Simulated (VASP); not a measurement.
## CdO2: single point with r2SCAN+rVV10

Crystal: CdO2.

```xyz
6
Lattice="-3.2723 3.2723 1.8290 3.2723 -3.2723 1.8290 3.2723 3.2723 -1.8290" Properties=species:S:1:pos:R:3 pbc="T T T"
Cd    0.0000    0.0000    0.0000
Cd    0.0000    3.2723    0.9145
O     3.2723    1.6362    0.4573
O     1.6362    6.5447    1.3718
O    -1.6362    0.0000    1.3718
O    -3.2723    4.9085    0.4573
```

```yaml
Program: VASP 6.6.1
Task: single point
Functional: r2SCAN
Dispersion: rVV10
Potentials_or_basis: VASP PAW PBE potentials, release 64 (Cd, O)
Cutoff: 520 eV
k_mesh: 8 × 8 × 8
Occupations: fermi-dirac, width 0.03 eV
Spin: no spin polarisation
```

The pressure is 1.6 GPa. The band gap on the k mesh is zero (bands 24 and 25 overlap by 1.14 eV).

Stress tensor (GPa, compression positive):
```
1.39 0.00 0.00
0.00 1.39 0.00
0.00 0.00 2.05
```

Levels at points of the mesh, in eV from the Fermi level:
| k point | band 20 | band 21 | band 22 | band 23 | band 24 | band 25 | band 26 | band 27 | band 28 | band 29 |
| --- | --- | --- | --- | --- | --- | --- | --- | --- | --- | --- |
| (0.00, 0.00, 0.00) | -1.71 | -0.76 | -0.76 | 0.51 | 0.51 | 0.59 | 0.63 | 2.41 | 7.66 | 7.66 |
| (0.50, 0.00, 0.00) | -1.74 | -1.45 | -1.26 | -0.60 | -0.35 | 0.58 | 0.60 | 6.90 | 7.36 | 9.63 |
| (0.50, 0.50, 0.00) | -1.69 | -1.26 | -1.26 | -1.15 | -1.15 | 0.54 | 0.54 | 4.99 | 4.99 | 10.07 |
| (0.50, 0.50, 0.50) | -1.45 | -1.16 | -1.16 | -1.04 | -1.04 | -0.62 | -0.62 | 6.67 | 6.67 | 7.48 |

Wall time 5.8 min on 1 thread of Intel(R) Xeon(R) 6975P-C (Granite Rapids), with other jobs on the host, peak memory 0.56 GiB.

Caveat: the PAW data sets were made with another functional, which shifts forces and pressure a little.
